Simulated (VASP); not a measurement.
Sb: single point with PBEsol

Crystal: Sb.

```
CELL_PARAMETERS angstrom
3.19160 0.00000 0.00000
0.00000 3.19160 0.00000
0.00000 0.00000 3.16000
ATOMIC_POSITIONS crystal
Sb 0.00000 0.00000 0.00000
```

This cell differs from its parent crystal: equal xx and yy strain of +1 %.

| Item | Value |
| --- | --- |
| Program | VASP 6.6.1 |
| Task | single point |
| Functional | PBEsol |
| Potentials or basis | VASP PAW PBE potentials, release 64 (Sb) |
| Cutoff | 500 eV |
| k mesh | 13 × 13 × 13 |
| Occupations | fermi-dirac, width 0.05 eV |
| Spin | no spin polarisation |
| Dipole correction | no |
| Further INCAR settings | ALGO = Normal; EDIFF = 1e-06; NBANDS = 8 |

| Property | Result |
| --- | --- |
| Pressure | -5.6 GPa |
| Band gap on the k mesh | zero (an odd number of electrons rules out a gap without spin polarisation) |

Stress tensor (GPa, compression positive):
```
-6.04  0.00  0.00
 0.00 -6.04  0.00
 0.00  0.00 -4.79
```

Levels at points of the mesh, in eV from the Fermi level:
```tsv
k point	band 1	band 2	band 3	band 4	band 5	band 6
(0.00, 0.00, 0.00)	-11.88	2.94	2.94	3.20	6.77	6.87
```

It took 13 s on 1 thread of Intel(R) Xeon(R) Processor (Emerald Rapids), with other jobs on the host, peak memory 0.17 GiB.

Caveat: the cell differs from its parent crystal (equal xx and yy strain of +1 %); the cell stands under tension; the PAW data sets were made with another functional, which shifts forces and pressure a little; spin-orbit coupling is left out, which moves the levels of the heavy elements; an odd number of electrons without spin polarisation forces a metal; a magnetic or distorted state may lie lower.
